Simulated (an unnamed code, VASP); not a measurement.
**One calculation of ZnS, two programs**

```xyz
4
Lattice="3.7816 0.0000 0.0000 -1.8908 3.2750 0.0000 0.0000 0.0000 6.2097" Properties=species:S:1:pos:R:3 pbc="T T T"
Zn    0.0000    2.1833    0.0339
Zn    1.8908    1.0917    3.1387
S     0.0000    2.1833    2.3568
S     1.8908    1.0917    5.4616
```

Alike in both runs: functional PBEsol; k mesh 10 × 10 × 6; occupations gaussian, width 0.05 eV; no spin polarisation.

The unnamed code relaxed the structure, and its values are those at the end. VASP's run is a single point on that final structure, the one shown.

```csv
,VASP,unnamed code
version,VASP 6.6.1,unnamed code
potentials or method,"VASP PAW PBE potentials, release 64 (Zn, S)","scalar-relativistic, plane waves, PAW"
plane-wave cutoff (eV),520,420
valence electrons in the cell,36,36
```

|  | VASP | unnamed code | unnamed code less VASP |
| --- | --- | --- | --- |
| gap on the k mesh at the Fermi level (eV) | 2.16 | 2.15 | -0.007 |
| least direct gap on the mesh (eV) | 2.16 | 2.15 | -0.007 |
| pressure (GPa) | 0.2 | 0.0 | -0.19 |

VASP's potentials were made for PBE, not for PBEsol.
